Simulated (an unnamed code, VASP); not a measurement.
## I: VASP beside the unnamed code

```
I
1.0
     0.00000    2.36560    3.90984
     2.19225    0.00000    3.90984
     2.19225    2.36560    0.00000
I
1
Cartesian
  0.0000 0.0000 0.0000
```

Alike in both runs: functional RPBE; k mesh 9 × 9 × 9; occupations fermi-dirac, width 0.05 eV; no spin polarisation.

|  | VASP | unnamed code |
| --- | --- | --- |
| version | VASP 6.6.1 | unnamed code |
| potentials or method | VASP PAW PBE potentials, release 64 (I), cutoff 520 eV | all-electron LAPW, scalar-relativistic |
| task | single point | band structure |

|  | VASP | unnamed code | unnamed code less VASP |
| --- | --- | --- | --- |
| gap on the k mesh at the Fermi level (eV) | none | none | - |
| pressure (GPa) | 1.8 | 1.8 | +0.05 |
| traceless stress, the component that is largest in VASP (GPa) | 0.28 | 0.22 | -0.055 |

VASP's potentials were made for PBE, not for RPBE. A gap of «none» marks a metal or a gap that the smearing closes. The unnamed code ran all-electron here, and VASP with PAW potentials.

Neither program's run includes spin-orbit coupling.

Time and hardware:

|  | VASP | unnamed code |
| --- | --- | --- |
| wall time | not given | 7.8 s |
| run on | 1 core | 1 thread |
| processor | Intel Xeon 6975P-C (Granite Rapids) | Intel Xeon Platinum 8488C (Sapphire Rapids) |
| launch command | `mpirun -np 1 vasp_std > vasp.out` | `dft run input.yaml --threads 1 --pin off --max-ram 3072MiB --backend cpu --events-out ev --progress --plain --runs-dir out` |

Each run was timed once on a shared host, so it is rough. A run may also have computed things that aren't shown. The unnamed code was a development build. These times show the scale of the cost.
